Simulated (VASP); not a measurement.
Mo: single point with revPBE

Mo:

```
Mo
1.0
     4.74579    0.00000    0.00000
    -2.37289    4.10997    0.00000
     0.00000    0.00000    2.60550
Mo
3
Direct
  0.00000 0.00000 0.00000
  0.33333 0.66667 0.50000
  0.66667 0.33333 0.50000
```

This isn't the form of Mo at room conditions, which is bcc.

```
Program             : VASP 6.6.1
Task                : single point
Functional          : revPBE
Potentials or basis : VASP PAW PBE potentials, release 64 (Mo_sv)
Cutoff              : 520 eV
k mesh              : 9 × 9 × 14
Occupations         : fermi-dirac, width 0.1 eV
Spin                : no spin polarisation
```

```json
{
 "Pressure": "-7.9 GPa",
 "Band gap on the k mesh": "zero (bands 21 and 22 overlap by 1.27 eV)"
}
```

Stress tensor (GPa, compression positive):
```
-7.16  0.00  0.00
 0.00 -7.16  0.00
 0.00  0.00 -9.24
```

Levels at points of the mesh, in eV from the Fermi level:
| k point | band 18 | band 19 | band 20 | band 21 | band 22 | band 23 | band 24 | band 25 |
| --- | --- | --- | --- | --- | --- | --- | --- | --- |
| (0.00, 0.00, 0.00) | -2.06 | -1.99 | -1.99 | -0.47 | -0.47 | 1.64 | 1.64 | 1.72 |
| (0.00, 0.00, 0.50) | -1.44 | -1.05 | -1.05 | 0.09 | 0.09 | 2.22 | 2.22 | 2.86 |

Wall time 2.3 min on 1 thread of Intel(R) Xeon(R) Platinum 8259CL CPU @ 2.50GHz (Skylake/Cascade Lake) (shared host), peak memory 0.23 GiB.

Caveat: the cell stands under tension; the PAW data sets were made with another functional, which shifts forces and pressure a little.
